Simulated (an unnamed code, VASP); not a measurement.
## Two plane-wave programs on Li

The input INCAR:

```
SYSTEM = Li
  ALGO = Fast
  EDIFF = 1E-7
  ENCUT = 520
  GGA = PS
  ISIF = 2
  ISMEAR = 0
  LASPH = .True.
  LCHARG = .False.
  LREAL = .False.
  LWAVE = .False.
  NBANDS = 12
  NELM = 100
  PREC = Accurate
  SIGMA = 0.1
```

The input KPOINTS:

```
k-points
0
Gamma
  15 15 15
  0 0 0
```

POSCAR

```
Li
1.0
    1.4963710468      0.8639302267      7.4372169470
   -1.4963710468      0.8639302267      7.4372169470
    0.0000000000     -1.7278604534      7.4372169470
Li
3
Direct
    0.0015026479      0.0015026479      0.0015026479
    0.2202939488      0.2202939488      0.2202939488
    0.7782034033      0.7782034033      0.7782034033
```

Input for the unnamed code:

```yaml
crystal:
  lattice:
    - [1.4963710468, 0.8639302267, 7.437216947]
    - [-1.4963710468, 0.8639302267, 7.437216947]
    - [0.0, -1.7278604534, 7.437216947]
  atoms:
    - { symbol: Li, position: [0.0015026479, 0.0015026479, 0.0015026479] }
    - { symbol: Li, position: [0.2202939488, 0.2202939488, 0.2202939488] }
    - { symbol: Li, position: [0.7782034033, 0.7782034033, 0.7782034033] }
basis:
  ecutwfc: 420
kpoints:
  mp_grid: { grid: [15, 15, 15] }
hamiltonian:
  xc: pbesol
scf:
  occupations: { method: gaussian, width: 0.1 }
output:
  forces: true
  stress: true
  eigenvalues: true
```

Alike in both runs: task single point; functional PBEsol; k mesh 15 × 15 × 15; occupations gaussian, width 0.1 eV; no spin polarisation.

|  | VASP | unnamed code |
| --- | --- | --- |
| version | VASP 6.6.1 | unnamed code |
| potentials or method | VASP PAW PBE potentials, release 64 (Li_sv) | scalar-relativistic, plane waves, PAW |
| plane-wave cutoff (eV) | 520 | 420 |
| valence electrons in the cell | 9 | 9 |

```tsv
	VASP	unnamed code	unnamed code less VASP
gap on the k mesh at the Fermi level (eV)	none	none	-
rms of the force components (eV/Å)	0.041	0.041	-0.0002
```

VASP's potentials were made for PBE, not for PBEsol. Atom by atom the forces differ by 0.000 eV/Å (rms over components). A gap of «none» marks a metal or a gap that the smearing closes. With one functional, cell and mesh, what is left measures potentials, basis and numerics.

Noted on VASP's run: the cutoff is under 1.25 times that of the potentials, so the pressure is a little rough.

Run times:

- unnamed code: 22 s of wall time on 1 thread (processor not recorded), started by `dft run input.yaml --threads 1 --pin off --max-ram 1331MiB --backend cpu --events-out ev --progress --plain --runs-dir out`.

Each time is that of a single run on a shared host, so it is rough. A time includes anything else that the run computed. The unnamed code was a development build. These times show the scale of the cost.
